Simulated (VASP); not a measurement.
## Be4Te3S: single point with PBE

Be4Te3S:

```
CELL_PARAMETERS angstrom
5.46552 0.00000 0.00000
0.00000 5.46552 0.00000
0.00000 0.00000 5.46552
ATOMIC_POSITIONS crystal
S 0.00000 0.00000 0.00000
Be 0.76795 0.76795 0.76795
Be 0.23205 0.23205 0.76795
Be 0.23205 0.76795 0.23205
Be 0.76795 0.23205 0.23205
Te 0.50000 0.50000 0.00000
Te 0.50000 0.00000 0.50000
Te 0.00000 0.50000 0.50000
```

```
Program             : VASP 6.6.1
Task                : single point
Functional          : PBE
Potentials or basis : VASP PAW PBE potentials, release 64 (S, Be, Te)
Cutoff              : 520 eV
k mesh              : 6 × 6 × 6
Occupations         : gaussian, width 0.01 eV
Spin                : non-collinear spin, zero start, spin-orbit coupling
Starting moments    : [[0.0, 0.0, 0.0], [0.0, 0.0, 0.0], [0.0, 0.0, 0.0], [0.0, 0.0, 0.0], [0.0, 0.0, 0.0], [0.0, 0.0, 0.0], [0.0, 0.0, 0.0], [0.0, 0.0, 0.0]] μB
```

| Property | Result |
| --- | --- |
| Pressure | 0.4 GPa |
| Largest force | 0.043 eV/Å |
| Net moment | 0.00 μB per cell |
| Valence electrons inside the program's atomic spheres | S 3.75; Be 0.94; Te 3.52 |

Forces on the atoms (eV/Å):
```
S    0.000  0.000  0.000
Be   0.025  0.025  0.025
Be  -0.025 -0.025  0.025
Be  -0.025  0.025 -0.025
Be   0.025 -0.025 -0.025
Te   0.000  0.000  0.000
Te   0.000  0.000  0.000
Te   0.000  0.000  0.000
```

Moments on the atoms (μB; x, y, z):
```
S   0.00 0.00 0.00
Be  0.00 0.00 0.00
Be  0.00 0.00 0.00
Be  0.00 0.00 0.00
Be  0.00 0.00 0.00
Te  0.00 0.00 0.00
Te  0.00 0.00 0.00
Te  0.00 0.00 0.00
```

Wall time 6.3 min on 1 thread of Intel(R) Xeon(R) Processor (Emerald Rapids) (shared host), peak memory 0.71 GiB.
